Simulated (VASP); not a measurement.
# BaCa3F8 (Cmmm) in VASP: settings compared

BaCa3F8 is run at these levels: PBEsol, PBE; tasks: single point.

Program: VASP 6.6.1. These are calculated values, not measurements. Logs are shortened: lines on timing, memory, paths and dates and some standing lists are left out, and cuts for length are marked.

### 1 The cell of the first run

Symmetry: Cmmm, No. 65, orthorhombic system. The conventional cell has a = 7.918 Å, b = 11.314 Å, c = 3.948 Å, α = 90.00°, β = 90.00°, γ = 90.00°. Ca (site symmetry mmm) has 8 F at 2.38 to 2.40 Å within 3.1 Å. Ca (site symmetry 2/m) has 8 F at 2.31 to 2.47 Å within 3.1 Å. Within 3.1 Å of F (site symmetry m2m) lie 2 Ca at 2.31 Å and 2 Ba at 2.56 Å and 5 F at 2.67 to 2.89 Å. Within 3.2 Å of F (site symmetry m2m) lie 4 Ca at 2.40 to 2.47 Å and 6 F at 2.67 to 2.72 Å. F (site symmetry m) has 3 Ca at 2.38 to 2.39 Å and 1 Ba at 2.58 Å and 6 F at 2.70 to 2.97 Å within 3.1 Å. Within 3.4 Å of Ba (site symmetry mmm) lie 8 F at 2.56 to 2.58 Å.

### 2 Single point, PBEsol

File INCAR:

```
  PREC = Accurate
  ENCUT = 520
  EDIFF = 1E-6
  ISMEAR = -1
  SIGMA = 0.02
  LREAL = False
  LASPH = True
  NELM = 80
  ALGO = Normal
  ISIF = 2
  LWAVE = False
  LCHARG = False
  GGA = PS
  NBANDS = 60
```

File KPOINTS:

```
Automatic mesh
0
Gamma
  4 4 6
```

File POSCAR:

```
BaCa3F8
1.0
    3.9592022303     -5.6568688937      0.0000000000
    3.9592022303      5.6568688937      0.0000000000
    0.0000000000      0.0000000000      3.9476514572
Ca F Ba
3 8 1
Direct
    0.0000000000      0.0000000000      0.0000000000
    0.5000000000      0.0000000000      0.5000000000
    0.0000000000      0.5000000000      0.5000000000
    0.3559082602      0.6440917398      0.5000000000
    0.1200486384      0.8799513616      0.5000000000
    0.8974828085      0.6346857884      0.0000000000
    0.6346857884      0.8974828085      0.0000000000
    0.3653142116      0.1025171915      0.0000000000
    0.1025171915      0.3653142116      0.0000000000
    0.8799513616      0.1200486384      0.5000000000
    0.6440917398      0.3559082602      0.5000000000
    0.5000000000      0.5000000000      0.0000000000
```

Potentials or basis: VASP PAW PBE potentials, release 64 (Ca_sv, F, Ba_sv).

On the command line:

```bash
$ cat potpaw_PBE.64/Ca_sv/POTCAR potpaw_PBE.64/F/POTCAR potpaw_PBE.64/Ba_sv/POTCAR > POTCAR
$ mpirun -np 1 vasp_std > vasp.out
```

OUTCAR:

```text
PREC = Accurate
   ENCUT = 520
   EDIFF = 1E-6
   ISMEAR = -1
   LREAL = False
   LASPH = True
   NELM = 80
   ISIF = 2
   GGA = PS

 ion  position               nearest neighbor table
   1  0.000  0.000  0.000-   6 2.38   7 2.38   8 2.38   9 2.38   5 2.40  10 2.40   5 2.40  10 2.40
                            12 3.96  12 3.96
   2  0.500  0.000  0.500-   4 2.31  11 2.31   8 2.39   7 2.39   7 2.39   8 2.39  10 2.47   5 2.47

   3  0.000  0.500  0.500-   4 2.31  11 2.31   9 2.39   6 2.39   6 2.39   9 2.39  10 2.47   5 2.47

   4  0.356  0.644  0.500-   2 2.31   3 2.31  12 2.56  12 2.56
   5  0.120  0.880  0.500-   1 2.40   1 2.40   3 2.47   2 2.47
   6  0.897  0.635  0.000-   1 2.38   3 2.39   3 2.39  12 2.58
   7  0.635  0.897  0.000-   1 2.38   2 2.39   2 2.39  12 2.58
   8  0.365  0.103  0.000-   1 2.38   2 2.39   2 2.39  12 2.58
   9  0.103  0.365  0.000-   1 2.38   3 2.39   3 2.39  12 2.58
  10  0.880  0.120  0.500-   1 2.40   1 2.40   3 2.47   2 2.47
  11  0.644  0.356  0.500-   2 2.31   3 2.31  12 2.56  12 2.56
  12  0.500  0.500  0.000-   4 2.56  11 2.56   4 2.56  11 2.56   9 2.58   6 2.58   7 2.58   8 2.58
                             1 3.96   1 3.96

  LATTYP: Found a base centered orthorhombic cell.
 ALAT       =     7.9184044606
 B/A-ratio  =     1.4287900856
 C/A-ratio  =     0.4985412752

  Lattice vectors:

 A1 = (   3.9592022303,  -5.6568688937,   0.0000000000)
 A2 = (   3.9592022303,   5.6568688937,   0.0000000000)
 A3 = (   0.0000000000,   0.0000000000,   3.9476514572)

Analysis of symmetry for initial positions (statically):
=====================================================================
 Subroutine PRICEL returns:
 Original cell was already a primitive cell.

 Routine SETGRP: Setting up the symmetry group for a
 base centered orthorhombic supercell.

 Subroutine GETGRP returns: Found  8 space group operations
 (whereof  8 operations were pure point group operations)
 out of a pool of  8 trial point group operations.

The static configuration has the point symmetry D_2h.

Analysis of symmetry for dynamics (positions and initial velocities):
=====================================================================
 Subroutine PRICEL returns:
 Original cell was already a primitive cell.

 Routine SETGRP: Setting up the symmetry group for a
 base centered orthorhombic supercell.

 Subroutine GETGRP returns: Found  8 space group operations
 (whereof  8 operations were pure point group operations)
 out of a pool of  8 trial point group operations.

The dynamic configuration has the point symmetry D_2h.

 Subroutine INISYM returns: Found  8 space group operations
 (whereof  8 operations are pure point group operations),
 and found     1 'primitive' translations

----------------------------------------------------------------------------------------

                                     Primitive cell

  volume of cell :     176.8286

  direct lattice vectors                    reciprocal lattice vectors
     3.959202230 -5.656868894  0.000000000     0.126288068 -0.088388119  0.000000000
     3.959202230  5.656868894  0.000000000     0.126288068  0.088388119  0.000000000
     0.000000000  0.000000000  3.947651457     0.000000000  0.000000000  0.253315170

  length of vectors
     6.904740979  6.904740979  3.947651457     0.154146475  0.154146475  0.253315170

  position of ions in fractional coordinates (direct lattice)
     0.000000000  0.000000000  0.000000000
     0.500000000  1.000000000  0.500000000
     1.000000000  0.500000000  0.500000000
     0.355908260  0.644091740  0.500000000
     0.120048638  0.879951362  0.500000000
     0.897482809  0.634685788  0.000000000
     0.634685788  0.897482809  0.000000000
     0.365314212  0.102517191  0.000000000
     0.102517191  0.365314212  0.000000000
     0.879951362  0.120048638  0.500000000
     0.644091740  0.355908260  0.500000000
     0.500000000  0.500000000  0.000000000

  ion indices of the primitive-cell ions
   primitive index   ion index
                 1           1
                 2           2
                 3           3
                 4           4
                 5           5
                 6           6
                 7           7
                 8           8
                 9           9
                10          10
                11          11
                12          12

----------------------------------------------------------------------------------------

 KPOINTS: Automatic mesh

Automatic generation of k-mesh.
 Grid dimensions read from file:
 generate k-points for:    4    4    6

 Generating k-lattice:

  Cartesian coordinates                     Fractional coordinates (reciprocal lattice)
     0.031572017 -0.022097030  0.000000000     0.250000000 -0.000000000  0.000000000
     0.031572017  0.022097030  0.000000000    -0.000000000  0.250000000  0.000000000
     0.000000000  0.000000000  0.042219195     0.000000000  0.000000000  0.166666667

  Length of vectors
     0.038536619  0.038536619  0.042219195

  Shift w.r.t. Gamma in fractional coordinates (k-lattice)
     0.000000000  0.000000000  0.000000000

 Subroutine IBZKPT returns following result:
 ===========================================

 Found     28 irreducible k-points:

 Following reciprocal coordinates:
            Coordinates               Weight
  0.000000  0.000000  0.000000      1.000000
  0.250000 -0.000000  0.000000      4.000000
  0.500000 -0.000000  0.000000      2.000000
  0.250000  0.250000  0.000000      2.000000
  0.500000  0.250000  0.000000      4.000000
 -0.250000  0.250000  0.000000      2.000000
[... 16 lines left out ...]
  0.250000 -0.000000  0.500000      4.000000
  0.500000 -0.000000  0.500000      2.000000
 [... further k-points ...]
   k-points           NKPTS =     28   k-points in BZ     NKDIM =     28   number of bands    NBANDS=     60
   number of dos      NEDOS =    301   number of ions     NIONS =     12
   total plane-waves  NPLWV =  87480
   dimension x,y,z NGX =    54 NGY =   54 NGZ =   30
   dimension x,y,z NGXF=   108 NGYF=  108 NGZF=   60
   ions per type =               3   8   1
   NGX,Y,Z   is equivalent  to a cutoff of  13.00, 13.00, 12.63 a.u.
   NGXF,Y,Z  is equivalent  to a cutoff of  26.00, 26.00, 25.27 a.u.
 SYSTEM =  unknown system
   PREC   = accura    normal or accurate (medium, high low for compatibility)
   ISTART =      0    job   : 0-new  1-cont  2-samecut
   ICHARG =      2    charge: 1-file 2-atom 10-const
   ISPIN  =      1    spin polarized calculation?
   LNONCOLLINEAR =      F non collinear calculations
   LSORBIT =      F    spin-orbit coupling
   LASPH  =      T    aspherical Exc in radial PAW
   ENCUT  =  520.0 eV  38.22 Ry    6.18 a.u.  12.84 12.84  7.34*2*pi/ulx,y,z
   NELM   =     80;   NELMIN=  2; NELMDL= -5     # of ELM steps
   EDIFF  = 0.1E-05   stopping-criterion for ELM
   LREAL  =      F    real-space projection
   EDIFFG = 0.1E-04   stopping-criterion for IOM
   NSW    =      0    number of steps for IOM
   IBRION =     -1    ionic relax: 0-MD 1-quasi-New 2-CG
   NFREE  =      0    steps in history (QN), initial steepest desc. (CG)
   ISIF   =      2    stress and relaxation
   ISYM   =      2    0-nonsym 1-usesym 2-fastsym
   POTIM  = 0.5000    time-step for ionic-motion
   TEBEG  =    0.0;   TEEND  =   0.0 temperature during run
   PSTRESS=    0.0 pullay stress
   NELECT =      96.0000    total number of electrons
   NUPDOWN=      -1.0000    fix difference up-down
   EMIN   =  10.00;   EMAX   =-10.00  energy-range for DOS
   EFERMI =   0.00;   METHOD = LEGACY
   ISMEAR =    -1;   SIGMA  =   0.02  broadening in eV -4-tet -1-fermi 0-gaus
   EFERMI_NEDOS =   21; number of points for ismear=-14 and -15
   IALGO  =     38    algorithm
   IMIX   =      4    mixing-type and parameters
     AMIX     =   0.40;   BMIX     =  1.00
     AMIX_MAG =   1.60;   BMIX_MAG =  1.00
  volume/ion in A,a.u.               =      14.74        99.44
  Fermi-wavevector in a.u.,A,eV,Ry     =   1.335512  2.523751 24.267237  1.783592
  Thomas-Fermi vector in A             =   2.464210
   LORBIT       =      0    0 simple, 1 ext, 2 COOP (PROOUT), +10 PAW based schemes
   GGA     = PS    functional components
   LHFCALC =     F    Hartree Fock is set to
   AEXX    =    0.0000 exact exchange contribution
   IVDW    =     0    specifies the selected vdW correction
   LEPSILON=     F    determine dielectric tensor
   LRPA    =     F    only Hartree local field effects (RPA)
 non-spin polarized calculation
  energy-cutoff  :      520.00
  volume of cell :      176.83
 maximum number of plane-waves:      4785
 NGX is ok and might be reduce to    54

 number of electron      95.9999966 magnetization

 Free energy of the ion-electron system (eV)
  ---------------------------------------------------
  ext. energy  EPLUGINS =         0.00000000
  ---------------------------------------------------
  free energy    TOTEN  =       -70.75896813 eV

  energy without entropy =      -70.75896813  energy(sigma->0) =      -70.75896813

 E-fermi :  -0.4580     XC(G=0):  -9.7359

 val. band max:       -1.0243045133   @ k =   0.0000   0.0000   0.0000
 cond. band min:       5.5039912180   @ k =   0.0000   0.0000   0.0000
 fundamental gap:      6.5282957313
 Fermi energy:        -0.4580046718

 k-point     1 :       0.0000    0.0000    0.0000
  band No.  band energies     occupation
      1     -37.1959      2.00000
      2     -37.1861      2.00000
      3     -36.9057      2.00000
      4     -24.2381      2.00000
      5     -21.5530      2.00000
      6     -20.9981      2.00000
[... 1501 lines left out ...]
     59       8.6679      0.00000
     60       8.9326      0.00000

 [... further k-points ...]

------------------------ aborting loop because EDIFF is reached ----------------------------------------

  FORCE on cell =-STRESS in cart. coord.  units (eV):
  Direction    XX          YY          ZZ          XY          YZ          ZX
  --------------------------------------------------------------------------------------
  -------------------------------------------------------------------------------------
  Total        0.8118974      0.8533998      0.7517214     -0.0000000      0.0000000      0.0000000
  in kB        7.3562947      7.7323323      6.8110634     -0.0000000      0.0000000      0.0000000
  external PRESSURE =       7.2998968 kB  Pullay stress =       0.0000000 kB

 VOLUME and BASIS-vectors are now :
 -----------------------------------------------------------------------------
  energy-cutoff  :      520.00
  volume of cell :      176.83
      direct lattice vectors                 reciprocal lattice vectors
     3.959202230 -5.656868894  0.000000000     0.126288068 -0.088388119  0.000000000
     3.959202230  5.656868894  0.000000000     0.126288068  0.088388119  0.000000000
     0.000000000  0.000000000  3.947651457     0.000000000  0.000000000  0.253315170

 POSITION                                       TOTAL-FORCE (eV/Angst)
 -----------------------------------------------------------------------------------
      0.00000      0.00000      0.00000        -0.000000      0.000000      0.000000
      1.97960     -2.82843      1.97383        -0.000000      0.000000      0.000000
      1.97960      2.82843      1.97383        -0.000000      0.000000      0.000000
      3.95920      1.63022      1.97383        -0.000000      0.092881      0.000000
      3.95920      4.29867      1.97383        -0.000000     -0.002186      0.000000
      6.06617     -1.48661      0.00000         0.066899     -0.045316      0.000000
      6.06617      1.48661      0.00000         0.066899      0.045316      0.000000
      1.85224     -1.48661      0.00000        -0.066899     -0.045316     -0.000000
      1.85224      1.48661      0.00000        -0.066899      0.045316      0.000000
      3.95920     -4.29867      1.97383        -0.000000      0.002186      0.000000
      3.95920     -1.63022      1.97383        -0.000000     -0.092881      0.000000
      3.95920      0.00000      0.00000        -0.000000      0.000000      0.000000
 -----------------------------------------------------------------------------------
    total drift:                               -0.000000     -0.000000      0.000000

  FREE ENERGIE OF THE ION-ELECTRON SYSTEM (eV)
  ---------------------------------------------------
  free  energy   TOTEN  =       -70.7589681307 eV

  energy  without entropy=      -70.7589681307  energy(sigma->0) =      -70.75896813
```

Wall time 9.3 min (1 thread of Intel Xeon 8481C, shared host); peak memory 0.43 GiB.

Results:

- Free energy: -70.7590 eV
- Pressure: 0.7 GPa
- Largest force: 0.093 eV/Å
- Band gap on the k mesh: 6.53 eV

Forces on the atoms (eV/Å):
```
Ca   0.000  0.000  0.000
Ca   0.000  0.000  0.000
Ca   0.000  0.000  0.000
F    0.000  0.093  0.000
F    0.000 -0.002  0.000
F    0.067 -0.045  0.000
F    0.067  0.045  0.000
F   -0.067 -0.045  0.000
F   -0.067  0.045  0.000
F    0.000  0.002  0.000
F    0.000 -0.093  0.000
Ba   0.000  0.000  0.000
```

Caveat: the PAW data sets were made with another functional, which shifts forces and pressure a little; spin-orbit coupling is left out, which moves the levels of the heavy elements. A k mesh can miss the band edges.

### 3 Single point, PBE

This run uses another cell than the first one, of 14.94 Å³/atom.

File INCAR:

```
PREC = Accurate
ENCUT = 520
EDIFF = 1E-6
ISMEAR = -1
SIGMA = 0.02
LREAL = False
LASPH = True
NELM = 60
ALGO = Normal
ISIF = 2
LWAVE = False
LCHARG = False
GGA = PE
NBANDS = 60
```

KPOINTS is that of step 2.

File POSCAR:

```
BaCa3F8
1.0
    3.9782356768     -5.6895111945      0.0000000000
    3.9782356768      5.6895111945      0.0000000000
    0.0000000000      0.0000000000      3.9608481118
Ca F Ba
3 8 1
Direct
    0.0000000000      0.0000000000      0.0000000000
    0.5000000000      0.0000000000      0.5000000000
    0.0000000000      0.5000000000      0.5000000000
    0.3549160776      0.6450839224      0.5000000000
    0.1197872777      0.8802127223      0.5000000000
    0.8983631502      0.6350303203      0.0000000000
    0.6350303203      0.8983631502      0.0000000000
    0.3649696797      0.1016368498      0.0000000000
    0.1016368498      0.3649696797      0.0000000000
    0.8802127223      0.1197872777      0.5000000000
    0.6450839224      0.3549160776      0.5000000000
    0.5000000000      0.5000000000      0.0000000000
```

Potentials or basis: VASP PAW PBE potentials, release 64 (Ca_sv, F, Ba_sv).

On the command line:

```bash
$ cat potpaw_PBE.64/Ca_sv/POTCAR potpaw_PBE.64/F/POTCAR potpaw_PBE.64/Ba_sv/POTCAR > POTCAR
$ mpirun -np 1 vasp_std > vasp.out
```

OUTCAR:

```text
PREC = Accurate
   ENCUT = 520
   EDIFF = 1E-6
   ISMEAR = -1
   LREAL = False
   LASPH = True
   NELM = 60
   ISIF = 2
   GGA = PE

 ion  position               nearest neighbor table
   1  0.000  0.000  0.000-   6 2.39   7 2.39   8 2.39   9 2.39   5 2.40  10 2.40   5 2.40  10 2.40

   2  0.500  0.000  0.500-   4 2.32  11 2.32   8 2.40   7 2.40   7 2.40   8 2.40  10 2.48   5 2.48

   3  0.000  0.500  0.500-   4 2.32  11 2.32   9 2.40   6 2.40   6 2.40   9 2.40  10 2.48   5 2.48

   4  0.355  0.645  0.500-   2 2.32   3 2.32  12 2.58  12 2.58
   5  0.120  0.880  0.500-   1 2.40   1 2.40   3 2.48   2 2.48
[... 1746 lines left out ...]
  energy-cutoff  :      520.00
  volume of cell :      179.30
      direct lattice vectors                 reciprocal lattice vectors
     3.978235677 -5.689511194  0.000000000     0.125683856 -0.087881012  0.000000000
     3.978235677  5.689511194  0.000000000     0.125683856  0.087881012  0.000000000
     0.000000000  0.000000000  3.960848112     0.000000000  0.000000000  0.252471181

 POSITION                                       TOTAL-FORCE (eV/Angst)
 -----------------------------------------------------------------------------------
      0.00000      0.00000      0.00000         0.000000     -0.000000      0.000000
      1.98912     -2.84476      1.98042         0.000000     -0.000000      0.000000
      1.98912      2.84476      1.98042         0.000000     -0.000000      0.000000
      3.97824      1.65091      1.98042         0.000000      0.007354      0.000000
      3.97824      4.32645      1.98042         0.000000      0.002583     -0.000000
      6.10020     -1.49824      0.00000         0.021819     -0.006990      0.000000
      6.10020      1.49824      0.00000         0.021819      0.006990      0.000000
      1.85627     -1.49824      0.00000        -0.021819     -0.006990     -0.000000
      1.85627      1.49824      0.00000        -0.021819      0.006990     -0.000000
      3.97824     -4.32645      1.98042         0.000000     -0.002583      0.000000
      3.97824     -1.65091      1.98042         0.000000     -0.007354      0.000000
      3.97824      0.00000      0.00000         0.000000     -0.000000      0.000000
 -----------------------------------------------------------------------------------
    total drift:                               -0.000000     -0.000000     -0.000000

  FREE ENERGIE OF THE ION-ELECTRON SYSTEM (eV)
  ---------------------------------------------------
  free  energy   TOTEN  =       -68.4942057620 eV

  energy  without entropy=      -68.4942057620  energy(sigma->0) =      -68.49420576
```

OSZICAR:

```text
N       E                     dE             d eps       ncg     rms          rms(c)
DAV:   1     0.102216722901E+04    0.10222E+04   -0.51884E+04  3360   0.160E+03
DAV:   2     0.947353670982E+01   -0.10127E+04   -0.98433E+03  4056   0.442E+02
DAV:   3    -0.703210198220E+02   -0.79795E+02   -0.79447E+02  4180   0.133E+02
DAV:   4    -0.740620538478E+02   -0.37410E+01   -0.37357E+01  5624   0.226E+01
DAV:   5    -0.741667632946E+02   -0.10471E+00   -0.10469E+00  4600   0.340E+00    0.168E+01
DAV:   6    -0.682953659513E+02    0.58714E+01   -0.29018E+01  4368   0.225E+01    0.753E+00
DAV:   7    -0.683953726962E+02   -0.10001E+00   -0.17974E+00  4672   0.555E+00    0.400E+00
DAV:   8    -0.684650772183E+02   -0.69705E-01   -0.24577E-01  4164   0.301E+00    0.831E-01
DAV:   9    -0.684859387809E+02   -0.20862E-01   -0.79140E-02  4072   0.127E+00    0.226E-01
DAV:  10    -0.684935911542E+02   -0.76524E-02   -0.11282E-02  4496   0.442E-01    0.152E-01
DAV:  11    -0.684941354080E+02   -0.54425E-03   -0.14779E-03  4736   0.217E-01    0.676E-02
DAV:  12    -0.684941877468E+02   -0.52339E-04   -0.24711E-04  4032   0.786E-02    0.283E-02
DAV:  13    -0.684942063950E+02   -0.18648E-04   -0.19430E-04  4832   0.701E-02    0.171E-02
DAV:  14    -0.684942060462E+02    0.34871E-06   -0.25365E-05  4248   0.298E-02    0.805E-03
DAV:  15    -0.684942057620E+02    0.28423E-06   -0.99757E-06  3904   0.158E-02
   1 F= -.68494206E+02 E0= -.68494206E+02  d E =-.170707E-13
```

It took 6.9 min on 1 thread of Intel Xeon 8481C, shared host; peak memory 0.44 GiB.

Results:

- Free energy: -68.4942 eV
- Pressure: 3.4 GPa
- Largest force: 0.023 eV/Å
- Band gap on the k mesh: 6.57 eV

Forces in eV/Å, atoms in the order of the input:
```
Ca   0.000  0.000  0.000
Ca   0.000  0.000  0.000
Ca   0.000  0.000  0.000
F    0.000  0.007  0.000
F    0.000  0.003  0.000
F    0.022 -0.007  0.000
F    0.022  0.007  0.000
F   -0.022 -0.007  0.000
F   -0.022  0.007  0.000
F    0.000 -0.003  0.000
F    0.000 -0.007  0.000
Ba   0.000  0.000  0.000
```

Caveat: the cell stands under pressure; spin-orbit coupling is left out, which moves the levels of the heavy elements. A k mesh can miss the band edges.
